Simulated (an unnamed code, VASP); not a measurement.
Two plane-wave programs on Na

INCAR

```
SYSTEM = Na
  PREC = Accurate
  ENCUT = 520
  EDIFF = 1E-7
  ISMEAR = 0
  SIGMA = 0.15
  LREAL = .FALSE.
  LASPH = .TRUE.
  NELM = 100
  ALGO = Normal
  ISIF = 2
  LWAVE = .FALSE.
  LCHARG = .TRUE.
  GGA = PS
  LELF = .TRUE.
  LVHAR = .TRUE.
  NBANDS = 10
```

The input KPOINTS:

```
Automatic mesh
0
G
  16 16 16
  0 0 0
```

POSCAR

```
Na
1.0
   -1.8325000000      1.8325000000      2.6556500000
    1.8325000000     -1.8325000000      2.6556500000
    1.8325000000      1.8325000000     -2.6556500000
Na
1
Direct
    0.0000000000      0.0000000000      0.0000000000
```

Input for the unnamed code:

```yaml
crystal:
  lattice:
    - [-1.8325, 1.8325, 2.65565]
    - [1.8325, -1.8325, 2.65565]
    - [1.8325, 1.8325, -2.65565]
  atoms:
    - { symbol: Na, position: [0.0, 0.0, 0.0] }
basis:
  ecutwfc: 520.0
kpoints:
  mp_grid: { grid: [16, 16, 16] }
hamiltonian:
  xc: pbesol
scf:
  occupations: { method: gaussian, width: 0.15 }
output:
  forces: true
  stress: true
  eigenvalues: true
```

Alike in both runs: task single point; functional PBEsol; k mesh 16 × 16 × 16; occupations gaussian, width 0.15 eV; no spin polarisation.

|  | VASP | unnamed code |
| --- | --- | --- |
| version | VASP 6.6.1 | unnamed code |
| potentials or method | VASP PAW PBE potentials, release 64 (Na_pv) | scalar-relativistic, plane waves, PAW |
| plane-wave cutoff (eV) | 520 | 520 |
| valence electrons in the cell | 7 | 9 |

```csv
,VASP,unnamed code,unnamed code less VASP
gap on the k mesh at the Fermi level (eV),none,none,-
pressure (GPa),0.2,0.2,0.00
"traceless stress, the component that is largest in VASP (GPa)",-0.06,-0.06,-0.001
```

VASP's potentials were made for PBE, not for PBEsol. A gap of «none» marks a metal or a gap that the smearing closes. VASP's potentials hold 7 valence electrons a cell and the unnamed code's 9, so a difference there can come from the potentials and not from the codes.

How long it took:

- unnamed code: 6.7 s of wall time on 1 thread of an Arm Neoverse V1, started by `dft run input.yaml --threads 1 --pin off --max-ram 2048MiB --backend cpu --events-out ev --progress --plain --runs-dir out`.

Each run was timed once on a host shared with other jobs, which can slow it. A time includes anything else that the run computed. The unnamed code was a development build.
